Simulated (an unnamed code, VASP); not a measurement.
## MoSe2 in VASP and in the unnamed code

POSCAR

```
MoSe2
1.0
    3.3521153453      0.0000000000      0.0000000000
   -1.6760576726      2.8742743024      0.0000000000
    0.0000000000      0.0000000000     30.9777226384
Mo Se
1 2
Direct
    0.3329523593      0.6659047185      0.2905313636
    0.6668571537      0.3337143074      0.3437226816
    0.6668571537      0.3337143074      0.2373400456
```

File INCAR.step1:

```
SYSTEM = MoSe2
PREC     = Accurate       ! precision mode
ENCUT    = 440            ! plane-wave cutoff, eV
ISMEAR   = 0              ! smearing method
SIGMA    = 0.01           ! smearing width, eV
LREAL    = .False.        ! projectors in reciprocal space
LASPH    = .True.         ! aspherical terms in the spheres
NELM     = 120            ! most SCF steps
LDIPOL   = .True.       
IDIPOL   = 3            
DIPOL    = 0.5 0.5 0.291
NBANDS   = 20             ! bands
GGA      = PE             ! functional
ALGO     = Normal         ! electronic algorithm
EDIFF    = 1E-5           ! SCF threshold, eV
LWAVE    = .True.         ! write WAVECAR
LCHARG   = .False.        ! write CHGCAR
GGA_COMPAT= .False.      
NELMDL   = -8
```

INCAR.step2

```
SYSTEM = MoSe2
PREC     = Accurate       ! precision mode
ENCUT    = 440            ! plane-wave cutoff, eV
EDIFF    = 1E-6           ! SCF threshold, eV
ISMEAR   = 0              ! smearing method
SIGMA    = 0.01           ! smearing width, eV
LREAL    = .False.        ! projectors in reciprocal space
LASPH    = .True.         ! aspherical terms in the spheres
NELM     = 120            ! most SCF steps
ALGO     = Normal         ! electronic algorithm
ISIF     = 2              ! what is computed and relaxed
LWAVE    = .False.        ! write WAVECAR
LCHARG   = .False.        ! write CHGCAR
LDIPOL   = .True.       
IDIPOL   = 3            
DIPOL    = 0.5 0.5 0.291
METAGGA  = R2SCAN         ! meta-GGA
LMIXTAU  = .True.       
NBANDS   = 20             ! bands
ISTART   = 1            
GGA_COMPAT= .False.
```

File KPOINTS:

```
regular mesh
0
Gamma
  12 12 1
  0 0 0
```

Input for the unnamed code:

```yaml
crystal:
  lattice:
    - [3.3521153453, 0.0, 0.0]
    - [-1.6760576726, 2.8742743024, 0.0]
    - [0.0, 0.0, 30.9777226384]
  atoms:
    - { symbol: Mo, position: [0.3329523593, 0.6659047185, 0.2905313636] }
    - { symbol: Se, position: [0.6668571537, 0.3337143074, 0.3437226816] }
    - { symbol: Se, position: [0.6668571537, 0.3337143074, 0.2373400456] }
  periodic: [true, true, false]
kpoints:
  mp_grid: { grid: [12, 12, 1] }
  band_path:
    path:
      - [0.0, 0.0, 0.0]
      - [0.5, 0.0, 0.0]
      - [0.3333333333, 0.3333333333, 0.0]
      - [0.335938, 0.330729, 0.0]
      - [0.338542, 0.330729, 0.0]
    npoints: 1
hamiltonian:
  xc: r2scan
scf:
  occupations: { method: fixed }
  n_extra_bands: 4
output:
  forces: true
  stress: true
  eigenvalues: true
```

Change from the starting cell: uniaxial_x strain +1.0%.

Alike in both runs: task single point; functional r2SCAN; k mesh 12 × 12 × 1; no spin polarisation.

```csv
,VASP,unnamed code
version,VASP 6.6.1,unnamed code
potentials or method,"VASP PAW PBE potentials, release 64 (Mo_sv, Se)","plane waves, PAW"
plane-wave cutoff (eV),440,500
occupations,"gaussian, width 0.01 eV",fixed
valence electrons in the cell,26,46
```

|  | VASP | unnamed code | unnamed code less VASP |
| --- | --- | --- | --- |
| gap on the k mesh at the Fermi level (eV) | 1.47 | 1.47 | -0.003 |
| rms of the force components (eV/Å) | 0.018 | 0.001 | -0.0163 |

VASP's potentials were made for PBE, not for r2SCAN. Atom by atom the forces differ by 0.017 eV/Å (rms over components). VASP's potentials hold 26 valence electrons a cell and the unnamed code's 46, so a difference there can come from the potentials and not from the codes.

How long it took:

|  | VASP | unnamed code |
| --- | --- | --- |
| wall time | not given | 30 s |
| run on | 1 core | 2 threads |
| processor | Intel Xeon Platinum 8259CL (Skylake/Cascade Lake) | AMD EPYC 7R13 (Zen 3) |
| launch command | `mpirun -np 1 vasp_std > vasp.out` | `dft run input.yaml --threads 2 --pin off --max-ram 18432MiB --backend cpu --events-out ev --progress --plain --runs-dir out` |

Each time is that of a single run on a host shared with other jobs, which can slow it. A time includes anything else that the run computed. The unnamed code was a development build.
